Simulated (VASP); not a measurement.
Here is a VASP 6.6.1 calculation.

Contents of POSCAR:

```
Ni
1.0
    2.4127916156      0.0000000000      0.0000000000
   -1.2063958078      2.0895388331      0.0000000000
    0.0000000000      0.0000000000      3.9798220621
Ni
2
Direct
    0.3333333333      0.6666666667      0.2500000000
    0.6666666667      0.3333333333      0.7500000000
```

Contents of INCAR.step1:

```
PREC = Accurate
ENCUT = 520
ISMEAR = -1
SIGMA = 0.1
LREAL = F
LASPH = T
NELM = 60
NBANDS = 17
GGA = PE
ALGO = Normal
EDIFF = 1E-4
LWAVE = T
LCHARG = F
```

File INCAR.step2:

```
PREC = Accurate
ENCUT = 520
EDIFF = 1E-6
ISMEAR = -1
SIGMA = 0.1
LREAL = F
LASPH = T
NELM = 60
ALGO = Normal
ISIF = 2
LWAVE = F
LCHARG = T
METAGGA = R2SCAN
LMIXTAU = T
LELF = T
LVHAR = T
NBANDS = 17
ISTART = 1
```

The input KPOINTS:

```
Automatic mesh
0
Gamma
  17 17 9
```

Potentials or basis: VASP PAW PBE potentials, release 64 (Ni).

The run is started by

```bash
$ cat potpaw_PBE.64/Ni/POTCAR > POTCAR
$ cp INCAR.step1 INCAR
$ mpirun -np 1 vasp_std > vasp.out
$ cp INCAR.step2 INCAR
$ mpirun -np 1 vasp_std > vasp.out
```

(1) What does it give for the band gap on the k mesh?

(2) What does it give for the pressure?

Answers

(1) zero (band 10 reaches 10.31 eV, above the bottom of band 11 at 9.73 eV).

(2) 10.8 GPa.

Caveat: the PAW data sets were made with another functional, which shifts forces and pressure a little; the run has no spin polarisation.

Timing: the r2SCAN single point behind this (2 atoms in its input) took 1.9 min (wall time) on one MPI rank of Intel Xeon Platinum 8488C (Sapphire Rapids). The host was shared with other jobs, which can slow a run.
